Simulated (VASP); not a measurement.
A run of VASP 6.6.1:

The input POSCAR:

```
MnO2
1.0
    4.3631375000      0.0000000000      0.0000000000
    0.0000000000      4.3631375000      0.0000000000
    0.0000000000      0.0000000000      2.8681157500
Mn O
2 4
Direct
    0.0000000000      0.0000000000      0.0000000000
    0.5000000000      0.5000000000      0.5000000000
    0.3040000000      0.3040000000      0.0000000000
    0.6960000000      0.6960000000      0.0000000000
    0.8040000000      0.1960000000      0.5000000000
    0.1960000000      0.8040000000      0.5000000000
```

File INCAR.step1:

```
SYSTEM = MnO2
ALGO = Normal ; EDIFF = 1E-6
ENCUT = 520 ; GGA = PE
GGA_COMPAT = .FALSE. ; ISIF = 2
ISMEAR = -1 ; ISPIN = 2
LASPH = .TRUE. ; LCHARG = .TRUE.
LDAU = .TRUE. ; LDAUJ = 0 0
LDAUL = 2 -1 ; LDAUPRINT = 1
LDAUTYPE = 2 ; LDAUU = 3.09 0
LMAXMIX = 4 ; LORBIT = 11
LREAL = .FALSE. ; LWAVE = .FALSE.
MAGMOM = 3 3 0 0 0 0 ; NBANDS = 38
NEDOS = 2001 ; NELM = 200
PREC = Accurate ; SIGMA = 0.1
```

The input KPOINTS.step1:

```
Automatic mesh
0
Gamma
  4 4 6
  0 0 0.5
```

INCAR.step2

```
SYSTEM = MnO2
ALGO = Normal ; EDIFF = 1E-6
ENCUT = 520 ; GGA = PE
GGA_COMPAT = .FALSE. ; ICHARG = 11
ISIF = 2 ; ISMEAR = -5
ISPIN = 2 ; LASPH = .TRUE.
LCHARG = .FALSE. ; LDAU = .TRUE.
LDAUJ = 0 0 ; LDAUL = 2 -1
LDAUPRINT = 1 ; LDAUTYPE = 2
LDAUU = 3.09 0 ; LMAXMIX = 4
LORBIT = 10 ; LREAL = .FALSE.
LWAVE = .FALSE. ; MAGMOM = 3 3 0 0 0 0
NEDOS = 1001 ; NELM = 200
PREC = Accurate ; SIGMA = 0.1
```

The input KPOINTS.step2:

```
k-points
0
G
  6 6 9
  0 0 0
```

Potentials or basis: VASP PAW PBE potentials, release 64 (Mn_pv, O).

The run is started by

```console
$ cat potpaw_PBE.64/Mn_pv/POTCAR potpaw_PBE.64/O/POTCAR > POTCAR
$ cp INCAR.step1 INCAR
$ cp KPOINTS.step1 KPOINTS
$ mpirun -np 1 vasp_std > vasp.out
$ cp INCAR.step2 INCAR
$ cp KPOINTS.step2 KPOINTS
$ mpirun -np 1 vasp_std > vasp.out
```

Hardware: 1 thread of Oxide Virtual Turin-like Processor (shared host).

How long does it take, and how much memory?

It took 3.8 min on 1 thread of Oxide Virtual Turin-like Processor, with other jobs on the host, peak memory 0.22 GiB. Counts: k points 50.
